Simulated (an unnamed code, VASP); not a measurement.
## One calculation of WS2, two programs

File INCAR:

```
  PREC = Accurate
  ENCUT = 520
  EDIFF = 1E-7
  ISMEAR = 0
  SIGMA = 0.014
  LREAL = F
  LASPH = T
  NELM = 60
  ALGO = Normal
  ISIF = 2
  LWAVE = F
  LCHARG = F
  GGA = PE
  NBANDS = 49
```

Contents of KPOINTS:

```
Automatic mesh
0
Gamma
  10 10 1
```

File POSCAR:

```
WS2
1.0
    3.1829541699      0.0000000000      0.0000000000
   -1.5914770850      2.7565191702      0.0000000000
    0.0000000000      0.0000000000     28.5322178600
W S
3 6
Direct
    0.6666666667      0.3333333333      0.4343616800
    0.6666666667      0.3333333333      0.8855337800
    0.0000000000      0.0000000000      0.6592864300
    0.6666666667      0.3333333333      0.6046252100
    0.0000000000      0.0000000000      0.3797102500
    0.0000000000      0.0000000000      0.8308482800
    0.6666666667      0.3333333333      0.7139522100
    0.0000000000      0.0000000000      0.4890304200
    0.0000000000      0.0000000000      0.9401857300
```

The input input.yaml:

```yaml
crystal:
  lattice:
    - [3.1829541699, 0.0, 0.0]
    - [-1.591477085, 2.7565191702, 0.0]
    - [0.0, 0.0, 28.53221786]
  atoms:
    - { symbol: W, position: [0.6666666667, 0.3333333333, 0.43436168] }
    - { symbol: W, position: [0.6666666667, 0.3333333333, 0.88553378] }
    - { symbol: W, position: [0.0, 0.0, 0.65928643] }
    - { symbol: S, position: [0.6666666667, 0.3333333333, 0.60462521] }
    - { symbol: S, position: [0.0, 0.0, 0.37971025] }
    - { symbol: S, position: [0.0, 0.0, 0.83084828] }
    - { symbol: S, position: [0.6666666667, 0.3333333333, 0.71395221] }
    - { symbol: S, position: [0.0, 0.0, 0.48903042] }
    - { symbol: S, position: [0.0, 0.0, 0.94018573] }
hamiltonian:
  xc: pbe
  pseudopotentials: { kind: paw }
kpoints:
  mp_grid: { grid: [10, 10, 1] }
scf:
  occupations: { method: gaussian, width: 0.014 }
output:
  forces: true
  stress: true
  eigenvalues: true
```

Alike in both runs: task single point; functional PBE; k mesh 10 × 10 × 1; occupations gaussian, width 0.014 eV; no spin polarisation.

|  | VASP | unnamed code |
| --- | --- | --- |
| version | VASP 6.6.1 | unnamed code |
| potentials or method | VASP PAW PBE potentials, release 64 (W_sv, S) | unnamed-code PAW |
| plane-wave cutoff (eV) | 520 | 420 |
| valence electrons in the cell | 78 | 78 |

```csv
,VASP,unnamed code,unnamed code less VASP
gap on the k mesh at the Fermi level (eV),1.48,1.47,-0.013
least direct gap on the mesh (eV),2.11,2.11,-0.003
rms of the force components (eV/Å),0.108,0.107,-0.0013
```

Atom by atom the forces differ by 0.001 eV/Å (rms over components).

Neither program's run includes spin-orbit coupling.

Time and hardware:

- unnamed code: 4.1 s of wall time on 4 threads of an Arm Neoverse V1, started by `dft run input.yaml --threads 4 --pin off --max-ram 11264MiB --backend cpu --events-out ev --progress --plain --runs-dir out`.

Each time is that of a single run on a host shared with other jobs, which can slow it. A run may also have computed things that aren't shown. The unnamed code was a development build. These times show the scale of the cost.
